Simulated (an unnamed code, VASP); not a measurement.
## CaB6 in VASP and in the unnamed code

```
CELL_PARAMETERS angstrom
4.22927 0.00000 0.00000
0.00000 4.22927 0.00000
0.00000 0.00000 4.22927
ATOMIC_POSITIONS crystal
Ca 0.00000 0.00000 0.00000
B 0.20307 0.50000 0.50000
B 0.50000 0.20307 0.50000
B 0.79693 0.50000 0.50000
B 0.50000 0.79693 0.50000
B 0.50000 0.50000 0.20307
B 0.50000 0.50000 0.79693
```

Alike in both runs: functional PBE; k mesh 8 × 8 × 8; occupations gaussian, width 0.01 eV; no spin polarisation.

The unnamed code relaxed the structure, and its values are those at the end. VASP's run is a single point on that final structure, the one shown.

```csv
,VASP,unnamed code
version,VASP 6.6.1,unnamed code
potentials or method,"VASP PAW PBE potentials, release 64 (Ca_sv, B)","scalar-relativistic, plane waves, PAW"
plane-wave cutoff (eV),520,420
valence electrons in the cell,28,28
```

|  | VASP | unnamed code | unnamed code less VASP |
| --- | --- | --- | --- |
| gap on the k mesh at the Fermi level (eV) | 0.02 | 0.02 | +0.001 |
| least direct gap on the mesh (eV) | 0.02 | 0.02 | +0.001 |
| pressure (GPa) | -7.7 | -7.8 | -0.08 |
| rms of the force components (eV/Å) | 0.006 | 0.001 | -0.0055 |

The unnamed code's warnings: stress scf threshold loose.

Cost of the runs:

|  | VASP | unnamed code |
| --- | --- | --- |
| wall time | not given | 6.8 s |
| run on | 1 core | 1 thread |
| processor | Intel Xeon Platinum 8259CL (Skylake/Cascade Lake) | Intel Xeon at 2.3 GHz |
| launch command | `mpirun -np 1 vasp_std > vasp.out` | `dft run input.yaml --threads 1 --pin off --max-ram 2560MiB --backend cpu --events-out ev --progress --plain --runs-dir out` |

Each time is that of a single run on a host shared with other jobs, which can slow it. The unnamed code's time covers its whole relaxation, of 4 steps. The unnamed code was a development build.
